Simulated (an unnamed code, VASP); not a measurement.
**Two plane-wave programs on Ta2N**

INCAR

```
SYSTEM = Ta2N
PREC = Accurate
ENCUT = 520
EDIFF = 1E-6
ISMEAR = 0
SIGMA = 0.15
LREAL = .FALSE.
LASPH = .TRUE.
NELM = 80
ALGO = Normal
ISIF = 2
LWAVE = .FALSE.
LCHARG = .TRUE.
LELF = .TRUE.
LVHAR = .TRUE.
NBANDS = 20
```

KPOINTS

```
Automatic mesh
0
G
  18 18 10
  0 0 0
```

Contents of POSCAR:

```
Ta2N
1.0
    3.0878211999      0.0000000000      0.0000000000
   -1.5439106000      2.6741316014      0.0000000000
    0.0000000000      0.0000000000      4.4557259914
Ta N
2 1
Direct
    0.6666666667      0.3333333333      0.7466885012
    0.3333333333      0.6666666667      0.2533114988
    0.0000000000      0.0000000000      0.0000000000
```

Input for the unnamed code:

```yaml
crystal:
  lattice:
    - [3.0878211999, 0.0, 0.0]
    - [-1.5439106, 2.6741316014, 0.0]
    - [0.0, 0.0, 4.4557259914]
  atoms:
    - { symbol: Ta, position: [0.6666666667, 0.3333333333, 0.7466885012] }
    - { symbol: Ta, position: [0.3333333333, 0.6666666667, 0.2533114988] }
    - { symbol: "N", position: [0.0, 0.0, 0.0] }
basis:
  ecutwfc: 520.0
kpoints:
  mp_grid: { grid: [18, 18, 10] }
hamiltonian:
  xc: lda
  pseudopotentials: { kind: paw, paw: { folder: soft_1 } }
scf:
  occupations: { method: gaussian, width: 0.15 }
output:
  forces: true
  stress: true
  eigenvalues: true
```

Alike in both runs: task single point; functional LDA; k mesh 18 × 18 × 10; occupations gaussian, width 0.15 eV; no spin polarisation.

|  | VASP | unnamed code |
| --- | --- | --- |
| version | VASP 6.6.1 | unnamed code |
| potentials or method | VASP PAW LDA potentials, release 64 (Ta_pv, N), cutoff 520 eV | scalar-relativistic, plane waves, PAW |
| valence electrons in the cell | 27 | 31 |

|  | VASP | unnamed code | unnamed code less VASP |
| --- | --- | --- | --- |
| gap on the k mesh at the Fermi level (eV) | none | none | - |
| pressure (GPa) | 22.2 | 20.3 | -1.95 |
| traceless stress, the component that is largest in VASP (GPa) | 15.38 | 15.43 | +0.053 |
| rms of the force components (eV/Å) | 0.090 | 0.120 | +0.0299 |

LDA's correlation is that of Perdew and Zunger in VASP and of Perdew and Wang (1992) in the unnamed code. Atom by atom the forces differ by 0.030 eV/Å (rms over components). A gap of «none» marks a metal or a gap that the smearing closes. VASP's potentials hold 27 valence electrons a cell and the unnamed code's 31, so a difference there can come from the potentials and not from the codes.

Neither program's run includes spin-orbit coupling.

Time and hardware:

|  | unnamed code | VASP |
| --- | --- | --- |
| wall time | 13 s | not given |
| run on | 2 threads | 1 core |
| processor | Arm Neoverse N1 | Intel Xeon 6975P-C |
| launch command | `dft run input.yaml --threads 2 --pin off --max-ram 4096MiB --backend cpu --events-out ev --progress --plain --runs-dir out` | `mpirun -np 1 vasp_std > vasp.out` |

Each time is that of a single run on a shared host, so it is rough. A time includes anything else that the run computed. The unnamed code was a development build. These times show the scale of the cost.
